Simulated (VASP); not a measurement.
## PdCl: single point with PBE

The system is PdCl.

```
Pd Cl
1.0
     0.00000    4.16285    0.00000
     4.16285    0.00000    0.00000
     2.08143    2.08143   -4.96857
Pd Cl
2 2
Direct
  0.11600 0.11600 0.76800
  0.88400 0.88400 0.23200
  0.34700 0.34700 0.30600
  0.65300 0.65300 0.69400
```

* Program: VASP 6.6.1
* Task: single point
* Functional: PBE
* Potentials or basis: VASP PAW PBE potentials, release 64 (Pd, Cl)
* Cutoff: 400 eV
* k mesh: 9 × 9 × 9
* Occupations: fermi-dirac, width 0.0523 eV
* Spin: no spin polarisation
* Dipole correction: no
* k mesh for the DOS: 14 × 14 × 14
* Occupations for the DOS: tetrahedron
* Further INCAR settings: ALGO = Normal; EDIFF = 1e-06; NBANDS = 25

- Valence electrons inside the program's atomic spheres: Pd 9.25; Cl 5.03

Levels at points of the mesh, in eV from the Fermi level:
| k point | band 14 | band 15 | band 16 | band 17 | band 18 | band 19 | band 20 | band 21 |
| --- | --- | --- | --- | --- | --- | --- | --- | --- |
| (0.00, 0.00, 0.00) | -1.51 | -1.05 | -0.34 | -0.26 | -0.26 | -0.16 | 6.29 | 7.80 |
| (0.50, 0.00, 0.00) | -0.93 | -0.73 | -0.04 | 0.03 | 0.57 | 2.38 | 4.12 | 6.28 |
| (0.50, 0.50, 0.00) | -0.93 | -0.88 | -0.61 | -0.30 | -0.08 | 1.19 | 5.60 | 6.95 |
| (0.00, 0.00, 0.50) | -1.26 | -1.22 | -0.54 | -0.54 | -0.49 | 0.96 | 5.76 | 7.32 |

It took 4.3 min on 1 thread of Intel(R) Xeon(R) Processor (Emerald Rapids), on a shared host, peak memory 0.4 GiB.
